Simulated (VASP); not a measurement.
# Nd3Si2I (R-3m) in VASP: relaxation of cell and atoms with PBE

Aim: the relaxation of cell and atoms of Nd3Si2I with PBE.

All numbers are computed with VASP 6.6.1; they aren't measurements. Logs are shortened: lines on timing, memory, paths and dates and some standing lists are left out, and cuts for length are marked.

### 1 The cell of the first run

Symmetry: R-3m, No. 166, trigonal system. The conventional cell has a = 6.385 Å, b = 6.385 Å, c = 14.976 Å, α = 90.00°, β = 90.00°, γ = 120.00°. Nd (site symmetry 2/m) has 2 I at 3.10 Å and 4 Nd at 3.19 Å and 6 Si at 3.61 to 3.71 Å within 4.1 Å. Si (site symmetry 3m) has 9 Nd at 3.61 to 3.71 Å and 3 I at 3.74 Å and 4 Si at 3.79 to 3.88 Å within 4.7 Å. Within 4.1 Å of I (site symmetry -3m) lie 6 Nd at 3.10 Å and 6 Si at 3.74 Å.

The cell was generated, and may not be a known phase.

### 2 Relaxation of cell and atoms, PBE

Input file INCAR:

```
SYSTEM = Nd3Si2I
ALGO = Normal
EDIFF = 1E-7
EDIFFG = -0.08
ENCUT = 500
GGA = PE
GGA_COMPAT = .FALSE.
IBRION = 2
ISIF = 3
ISMEAR = 0
LASPH = .TRUE.
LCHARG = .FALSE.
LMAXMIX = 6
LREAL = .FALSE.
LWAVE = .FALSE.
NELM = 200
NELMIN = 4
NSW = 36
PREC = Accurate
SIGMA = 0.15
```

Input file KPOINTS:

```
k-points
0
G
  3 3 3
  0 0 0
```

Input file POSCAR:

```
Nd3Si2I
1.0
    3.1926483900      1.8432764100      4.9919938200
   -3.1926483900      1.8432764100      4.9919938200
    0.0000000000     -3.6865528100      4.9919938200
Nd Si I
3 2 1
Direct
    0.0000000000      0.5000000000      0.0000000000
    0.5000000000      0.0000000000      0.0000000000
    0.0000000000      0.0000000000      0.5000000000
    0.6264109600      0.6264109600      0.6264109600
    0.3735890400      0.3735890400      0.3735890400
    0.0000000000      0.0000000000      0.0000000000
```

Potentials or basis: VASP PAW PBE potentials, release 64 (Nd_3, Si, I), 4f in core.

Run with:

```console
> cat potpaw_PBE.64/Nd_3/POTCAR potpaw_PBE.64/Si/POTCAR potpaw_PBE.64/I/POTCAR > POTCAR
> mpirun -np 1 vasp_std > vasp.out
```

OUTCAR:

```text
SYSTEM = Nd3Si2I
   EDIFF = 1E-7
   EDIFFG = -0.08
   ENCUT = 500
   GGA = PE
   IBRION = 2
   ISIF = 3
   ISMEAR = 0
   LASPH = .TRUE.
   LREAL = .FALSE.
   NELM = 200
   NELMIN = 4
   NSW = 36
   PREC = Accurate

 ion  position               nearest neighbor table
   1  0.000  0.500  0.000-   6 3.10   6 3.10   3 3.19   3 3.19   2 3.19   2 3.19
   2  0.500  0.000  0.000-   6 3.10   6 3.10   3 3.19   3 3.19   1 3.19   1 3.19
   3  0.000  0.000  0.500-   6 3.10   6 3.10   2 3.19   1 3.19   1 3.19   2 3.19
   4  0.626  0.626  0.626-
   5  0.374  0.374  0.374-
   6  0.000  0.000  0.000-   3 3.10   3 3.10   1 3.10   2 3.10   1 3.10   2 3.10

  LATTYP: Found a trigonal (rhomboedric) cell.
 ALAT       =     6.2056968960
 COS(alpha) =     0.4706400749

  Lattice vectors:

 A1 = (   3.1926483900,   1.8432764100,   4.9919938200)
 A2 = (  -3.1926483900,   1.8432764100,   4.9919938200)
 A3 = (   0.0000000000,  -3.6865528100,   4.9919938200)

Analysis of symmetry for initial positions (statically):
=====================================================================
 Subroutine PRICEL returns:
 Original cell was already a primitive cell.

 Routine SETGRP: Setting up the symmetry group for a
 trigonal (rhombohedral) supercell.

 Subroutine GETGRP returns: Found 12 space group operations
 (whereof 12 operations were pure point group operations)
 out of a pool of 12 trial point group operations.

The static configuration has the point symmetry D_3d.

Analysis of symmetry for dynamics (positions and initial velocities):
=====================================================================
 Subroutine PRICEL returns:
 Original cell was already a primitive cell.

 Routine SETGRP: Setting up the symmetry group for a
 trigonal (rhombohedral) supercell.

 Subroutine GETGRP returns: Found 12 space group operations
 (whereof 12 operations were pure point group operations)
 out of a pool of 12 trial point group operations.

The dynamic configuration has the point symmetry D_3d.

 Subroutine INISYM returns: Found 12 space group operations
 (whereof 12 operations are pure point group operations),
 and found     1 'primitive' translations

----------------------------------------------------------------------------------------

                                     Primitive cell

  volume of cell :     176.2653

  direct lattice vectors                    reciprocal lattice vectors
     3.192648390  1.843276410  4.991993820     0.156609792  0.090418706  0.066773587
    -3.192648390  1.843276410  4.991993820    -0.156609792  0.090418706  0.066773587
     0.000000000 -3.686552810  4.991993820     0.000000000 -0.180837411  0.066773587

  length of vectors
     6.205696896  6.205696896  6.205696892     0.192771578  0.192771578  0.192771578

  position of ions in fractional coordinates (direct lattice)
     0.000000000  0.500000000  0.000000000
     0.500000000  0.000000000  0.000000000
     0.000000000  0.000000000  0.500000000
     0.626410960  0.626410960  0.626410960
     0.373589040  0.373589040  0.373589040
     0.000000000  0.000000000  0.000000000

  ion indices of the primitive-cell ions
   primitive index   ion index
                 1           1
                 2           2
                 3           3
                 4           4
                 5           5
                 6           6

----------------------------------------------------------------------------------------

 KPOINTS: k-points

Automatic generation of k-mesh.
 Grid dimensions read from file:
 generate k-points for:    3    3    3

 Generating k-lattice:

  Cartesian coordinates                     Fractional coordinates (reciprocal lattice)
     0.052203264  0.030139569  0.022257862     0.333333333  0.000000000  0.000000000
    -0.052203264  0.030139569  0.022257862     0.000000000  0.333333333  0.000000000
     0.000000000 -0.060279137  0.022257862    -0.000000000 -0.000000000  0.333333333

  Length of vectors
     0.064257193  0.064257193  0.064257193

  Shift w.r.t. Gamma in fractional coordinates (k-lattice)
     0.000000000  0.000000000  0.000000000

 Subroutine IBZKPT returns following result:
 ===========================================

 Found      6 irreducible k-points:

 Following reciprocal coordinates:
            Coordinates               Weight
  0.000000  0.000000  0.000000      1.000000
  0.333333 -0.000000  0.000000      6.000000
  0.333333  0.333333  0.000000      6.000000
 -0.333333  0.333333  0.000000      6.000000
  0.333333  0.333333  0.333333      2.000000
 -0.333333  0.333333  0.333333      6.000000
   k-points           NKPTS =      6   k-points in BZ     NKDIM =      6   number of bands    NBANDS=     28
   number of dos      NEDOS =    301   number of ions     NIONS =      6
   total plane-waves  NPLWV = 110592
   dimension x,y,z NGX =    48 NGY =   48 NGZ =   48
   dimension x,y,z NGXF=    96 NGYF=   96 NGZF=   96
   ions per type =               3   2   1
   NGX,Y,Z   is equivalent  to a cutoff of  12.86, 12.86, 12.86 a.u.
   NGXF,Y,Z  is equivalent  to a cutoff of  25.72, 25.72, 25.72 a.u.
 SYSTEM =  Nd3Si2I
   PREC   = accura    normal or accurate (medium, high low for compatibility)
   ISTART =      0    job   : 0-new  1-cont  2-samecut
   ICHARG =      2    charge: 1-file 2-atom 10-const
   ISPIN  =      1    spin polarized calculation?
   LNONCOLLINEAR =      F non collinear calculations
   LSORBIT =      F    spin-orbit coupling
   LASPH  =      T    aspherical Exc in radial PAW
   ENCUT  =  500.0 eV  36.75 Ry    6.06 a.u.  11.31 11.31 11.31*2*pi/ulx,y,z
   NELM   =    200;   NELMIN=  4; NELMDL= -5     # of ELM steps
   EDIFF  = 0.1E-06   stopping-criterion for ELM
   LREAL  =      F    real-space projection
   EDIFFG = -.8E-01   stopping-criterion for IOM
   NSW    =     36    number of steps for IOM
   IBRION =      2    ionic relax: 0-MD 1-quasi-New 2-CG
   NFREE  =      1    steps in history (QN), initial steepest desc. (CG)
   ISIF   =      3    stress and relaxation
   ISYM   =      2    0-nonsym 1-usesym 2-fastsym
   POTIM  = 0.5000    time-step for ionic-motion
   TEBEG  =    0.0;   TEEND  =   0.0 temperature during run
   PSTRESS=    0.0 pullay stress
   NELECT =      48.0000    total number of electrons
   NUPDOWN=      -1.0000    fix difference up-down
   EMIN   =  10.00;   EMAX   =-10.00  energy-range for DOS
   EFERMI =   0.00;   METHOD = LEGACY
   ISMEAR =     0;   SIGMA  =   0.15  broadening in eV -4-tet -1-fermi 0-gaus
   EFERMI_NEDOS =   21; number of points for ismear=-14 and -15
   IALGO  =     38    algorithm
   IMIX   =      4    mixing-type and parameters
     AMIX     =   0.40;   BMIX     =  1.00
     AMIX_MAG =   1.60;   BMIX_MAG =  1.00
  volume/ion in A,a.u.               =      29.38       198.25
  Fermi-wavevector in a.u.,A,eV,Ry     =   1.061124  2.005234 15.319955  1.125985
  Thomas-Fermi vector in A             =   2.196530
   LORBIT       =      0    0 simple, 1 ext, 2 COOP (PROOUT), +10 PAW based schemes
   GGA     = PE    functional components
   LHFCALC =     F    Hartree Fock is set to
   AEXX    =    0.0000 exact exchange contribution
   IVDW    =     0    specifies the selected vdW correction
   LEPSILON=     F    determine dielectric tensor
   LRPA    =     F    only Hartree local field effects (RPA)
 conjugate gradient relaxation of ions
 non-spin polarized calculation
 Gauss-broadening in eV      SIGMA  =   0.15
  energy-cutoff  :      500.00
  volume of cell :      176.27
 maximum number of plane-waves:      4489
 NGX is ok and might be reduce to    48
   NGX = 23   NGY = 23   NGZ = 23

--------------------------------------- Ionic step        1  -------------------------------------------

 number of electron      48.0000001 magnetization

 Free energy of the ion-electron system (eV)
  ---------------------------------------------------
  ext. energy  EPLUGINS =         0.00000000
  ---------------------------------------------------
  free energy    TOTEN  =       -25.17929666 eV

  energy without entropy =      -25.13848682  energy(sigma->0) =      -25.15889174

------------------------ aborting loop because EDIFF is reached ----------------------------------------

  FORCE on cell =-STRESS in cart. coord.  units (eV):
  Direction    XX          YY          ZZ          XY          YZ          ZX
  --------------------------------------------------------------------------------------
  -------------------------------------------------------------------------------------
  Total        2.3928608      2.3928608     -6.6709105      0.0000000     -0.0000000      0.0000000
  in kB       21.7500954     21.7500954    -60.6357637      0.0000000     -0.0000000      0.0000000
  external PRESSURE =      -5.7118576 kB  Pullay stress =       0.0000000 kB
[... 101 lines left out ...]
  FREE ENERGIE OF THE ION-ELECTRON SYSTEM (eV)
  ---------------------------------------------------
  free  energy   TOTEN  =       -25.9194952880 eV

  energy  without entropy=      -25.8584956798  energy(sigma->0) =      -25.88899548

[... ionic steps 4 to 17 ...]

--------------------------------------- Ionic step       18  -------------------------------------------

 number of electron      48.0000000 magnetization

------------------------ aborting loop because EDIFF is reached ----------------------------------------

  FORCE on cell =-STRESS in cart. coord.  units (eV):
  Direction    XX          YY          ZZ          XY          YZ          ZX
  --------------------------------------------------------------------------------------
  -------------------------------------------------------------------------------------
  Total        0.0875731      0.0875731      0.8486364      0.0000000      0.0000000      0.0000000
  in kB        0.7763056      0.7763056      7.5228689      0.0000000      0.0000000      0.0000000
  external PRESSURE =       3.0251600 kB  Pullay stress =       0.0000000 kB
[... 65 lines left out ...]
  energy  without entropy=      -26.5042133625  energy(sigma->0) =      -26.54184715

--------------------------------------- Ionic step       20  -------------------------------------------

 number of electron      48.0000001 magnetization

 Free energy of the ion-electron system (eV)
  ---------------------------------------------------
  ext. energy  EPLUGINS =         0.00000000
  ---------------------------------------------------
  free energy    TOTEN  =       -26.58357145 eV

  energy without entropy =      -26.50548095  energy(sigma->0) =      -26.54452620

 E-fermi :   4.7882     XC(G=0):  -9.5183

 val. band max:        4.6912653748   @ k =  -0.3333   0.3333   0.3333
 cond. band min:       4.8253761989   @ k =   0.3333   0.3333   0.0000
 fundamental gap:      0.1341108241
 Fermi energy:         4.7881763986

 k-point     1 :       0.0000    0.0000    0.0000
  band No.  band energies     occupation
      1     -33.6042      2.00000
      2     -33.5096      2.00000
      3     -33.5096      2.00000
      4     -15.4964      2.00000
      5     -15.0399      2.00000
      6     -15.0399      2.00000
[... 208 lines left out ...]
  FREE ENERGIE OF THE ION-ELECTRON SYSTEM (eV)
  ---------------------------------------------------
  free  energy   TOTEN  =       -26.5835714509 eV

  energy  without entropy=      -26.5054809452  energy(sigma->0) =      -26.54452620

 reached required accuracy - stopping structural energy minimisation
```

Wall time 6.9 min (1 thread of AMD EPYC 9R45 (Zen 5), shared host); peak memory 0.32 GiB.

Results:

| Item | Value |
| --- | --- |
| Free energy | -26.5836 eV |
| Relaxed volume | 30.05 Å³/atom |
| Relaxed cell | a = 5.792 Å, b = 5.792 Å, c = 5.792 Å, α = 76.43°, β = 76.43°, γ = 76.43° |
| Space group after relaxing (to 0.1 Å) | R-3m (No. 166) |
| Energy gained by relaxing | 234.0 meV/atom |
| Ionic steps | 20 |
| Pressure after relaxing | 0.2 GPa |
| Largest force after relaxing | 0.074 eV/Å |
| Band gap on the k mesh | zero (bands 24 and 25 overlap by 0.93 eV) |

Forces on the atoms (eV/Å):
```
Nd   0.000  0.000  0.000
Nd   0.000  0.000  0.000
Nd   0.000  0.000  0.000
Si   0.000  0.000  0.074
Si   0.000  0.000 -0.074
I    0.000  0.000  0.000
```

The path:
```csv
step,energy change (eV),largest force (eV/Å),pressure (GPa),volume (Å³)
1,0.0000,0.3170,-0.57,176.27
2,-0.3607,0.3546,0.88,173.29
3,-0.7402,0.7933,5.72,164.13
4,-0.9482,0.7832,4.15,168.62
5,-1.2499,0.7138,0.85,180.97
6,-1.2866,0.6090,-0.11,185.98
7,-1.2880,0.5752,-0.28,187.03
8,-1.3031,0.5046,-0.21,186.81
9,-1.3311,0.1979,0.07,186.14
10,-1.3327,0.0214,0.22,185.87
11,-1.3330,0.0751,0.18,185.94
12,-1.3430,0.0464,-0.16,186.60
13,-1.3528,0.0168,-1.06,188.52
14,-1.3573,0.0253,-1.00,188.07
15,-1.3697,0.0484,-0.80,186.69
16,-1.3890,0.0861,-0.32,183.86
17,-1.3944,0.1929,0.95,177.97
18,-1.3999,0.1392,0.30,180.74
19,-1.4002,0.1497,0.43,180.16
20,-1.4043,0.0741,0.23,180.28
```

Final structure:
```
Nd Si I
1.0
     3.58325    2.06879    4.05322
    -3.58325    2.06879    4.05322
     0.00000   -4.13758    4.05322
Nd Si I
3 2 1
Direct
  0.00000 0.50000 0.00000
  0.50000 0.00000 0.00000
  0.00000 0.00000 0.50000
  0.59963 0.59963 0.59963
  0.40037 0.40037 0.40037
  0.00000 0.00000 0.00000
```

Levels at points of the mesh, in eV from the Fermi level:
```csv
k point,band 22,band 23,band 24,band 25,band 26,band 27
"(0.00, 0.00, 0.00)",-1.80,-1.06,-1.06,-0.87,-0.87,0.84
```

Caveat: the k points lie up to 0.38 Å⁻¹ apart in the final cell, too coarse for converged energies and pressures of a metal; spin-orbit coupling is left out, which moves the levels of the heavy elements; the 4f electrons are frozen in the core, so they carry no moment and show no levels; the run has no spin polarisation; the relaxation stopped at a loose force limit of 0.08 eV/Å, so its end isn't a converged minimum. Spin polarisation is off, so any magnetic state and its effect on volume and gap are missing.

The gap in the log of VASP goes by the Fermi energy; the results here count the filled bands.